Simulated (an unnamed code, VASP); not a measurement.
**Two plane-wave programs on Mg**

INCAR

```
SYSTEM = Mg
PREC = Accurate
ENCUT = 600
EDIFF = 1E-7
ISMEAR = 0
SIGMA = 0.1
LREAL = .False.
LASPH = .True.
NELM = 120
ALGO = Normal
ISIF = 3
LWAVE = .False.
LCHARG = .False.
GGA = PE
IBRION = 2
NSW = 90
EDIFFG = -0.0325
GGA_COMPAT = .False.
NELMIN = 4
```

The input KPOINTS:

```
regular mesh
0
Gamma
  6 6 4
  0 0 0
```

The input POSCAR:

```
Mg
1.0
    3.1318601073      0.0000000000      0.0000000000
   -1.5659300536      2.7122704140      0.0000000000
    0.0000000000      0.0000000000      5.0248865176
Mg
1
Direct
    0.6666666667      0.3333333333      0.5000000000
```

Input for the unnamed code:

```yaml
crystal:
  lattice:
    - [3.1318601073, 0.0, 0.0]
    - [-1.5659300536, 2.712270414, 0.0]
    - [0.0, 0.0, 5.0248865176]
  atoms:
    - { symbol: Mg, position: [0.6666666667, 0.3333333333, 0.5] }
basis:
  ecutwfc: 420
kpoints:
  mp_grid: { grid: [6, 6, 4] }
hamiltonian:
  xc: pbe
scf:
  occupations: { method: gaussian, width: 0.1 }
output:
  forces: true
  stress: true
  eigenvalues: true
relax:
  adjacent_minimum: "off"
  f_tol: 0.0325
  max_steps: 70
  cell: { stress_tol: 0.24 }
```

Alike in both runs: task relaxation of cell and atoms; functional PBE; k mesh 6 × 6 × 4; occupations gaussian, width 0.1 eV; no spin polarisation.

|  | VASP | unnamed code |
| --- | --- | --- |
| version | VASP 6.6.1 | unnamed code |
| potentials or method | VASP PAW PBE potentials, release 64 (Mg), cutoff 600 eV | scalar-relativistic, plane waves, PAW |
| valence electrons in the cell | 2 | 10 |

VASP gave:

* gap on the k mesh at the Fermi level, each at its own relaxed structure (eV): none
* relaxed volume (Å³/atom): 25.47
* relaxed length of the cell vector where the two differ most (Å): 3.064

Task: Which values does the unnamed code return?

Result: gap on the k mesh at the Fermi level, each at its own relaxed structure (eV): none; relaxed volume (Å³/atom): 25.63; relaxed length of the cell vector where the two differ most (Å): 3.072.

A gap of «none» marks a metal or a gap that the smearing closes. VASP's potentials hold 2 valence electrons a cell and the unnamed code's 10, so a difference there can come from the potentials and not from the codes.

The k mesh is coarse, so the values compare programs but aren't converged. Noted on VASP's run: the volume moved by over 15 %.

Cost of the runs:

- unnamed code: 4.7 s of wall time on 2 threads of an Intel Xeon Platinum 8375C (Ice Lake), started by `dft run input.yaml --threads 2 --pin off --max-ram 5120MiB --backend cpu --events-out ev --progress --plain --runs-dir out`.

Each time is that of a single run on a shared host, so it is rough. The unnamed code's time covers its whole relaxation, of 12 steps. The unnamed code was a development build. These times show the scale of the cost.
